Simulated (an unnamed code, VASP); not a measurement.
**Pb in VASP and in the unnamed code**

INCAR

```
PREC     = Accurate       # precision mode
ENCUT    = 520            # plane-wave cutoff, eV
EDIFF    = 1E-7           # SCF threshold, eV
ISMEAR   = 0              # smearing method
SIGMA    = 0.15           # smearing width, eV
LREAL    = F              # projectors in reciprocal space
LASPH    = T              # aspherical terms in the spheres
NELM     = 60             # most SCF steps
ALGO     = Fast           # electronic algorithm
ISIF     = 2              # what is computed and relaxed
LWAVE    = F              # write WAVECAR
LCHARG   = F              # write CHGCAR
GGA      = PS             # functional
NBANDS   = 13             # bands
```

File KPOINTS:

```
regular mesh
0
Gamma
  18 18 18
```

Contents of POSCAR:

```
Pb
1.0
   -1.8138835221      1.8138835221      2.3580485787
    1.8138835221     -1.8138835221      2.3580485787
    1.8138835221      1.8138835221     -2.3580485787
Pb
1
Direct
    0.0000000000      0.0000000000      0.0000000000
```

Input for the unnamed code:

```yaml
crystal:
  lattice:
    - [-1.8138835221, 1.8138835221, 2.3580485787]
    - [1.8138835221, -1.8138835221, 2.3580485787]
    - [1.8138835221, 1.8138835221, -2.3580485787]
  atoms:
    - { symbol: Pb, position: [0.0, 0.0, 0.0] }
basis:
  ecutwfc: 420
kpoints:
  mp_grid: { grid: [18, 18, 18] }
hamiltonian:
  xc: pbesol
scf:
  occupations: { method: gaussian, width: 0.15 }
output:
  forces: true
  stress: true
  eigenvalues: true
```

Alike in both runs: task single point; functional PBEsol; k mesh 18 × 18 × 18; occupations gaussian, width 0.15 eV; no spin polarisation.

```csv
,VASP,unnamed code
version,VASP 6.6.1,unnamed code
potentials or method,"VASP PAW PBE potentials, release 64 (Pb_d)","scalar-relativistic, plane waves, PAW"
plane-wave cutoff (eV),520,420
valence electrons in the cell,14,14
```

VASP gave:

| Item | Value |
| --- | --- |
| gap on the k mesh at the Fermi level (eV) | none |
| pressure (GPa) | -1.5 |
| traceless stress, the component that is largest in VASP (GPa) | 0.41 |

Q: Which values does the unnamed code return?

A: gap on the k mesh at the Fermi level (eV): none; pressure (GPa): -1.4; traceless stress, the component that is largest in VASP (GPa): 0.41.

VASP's potentials were made for PBE, not for PBEsol. A gap of «none» marks a metal or a gap that the smearing closes.

Spin-orbit coupling is off throughout.
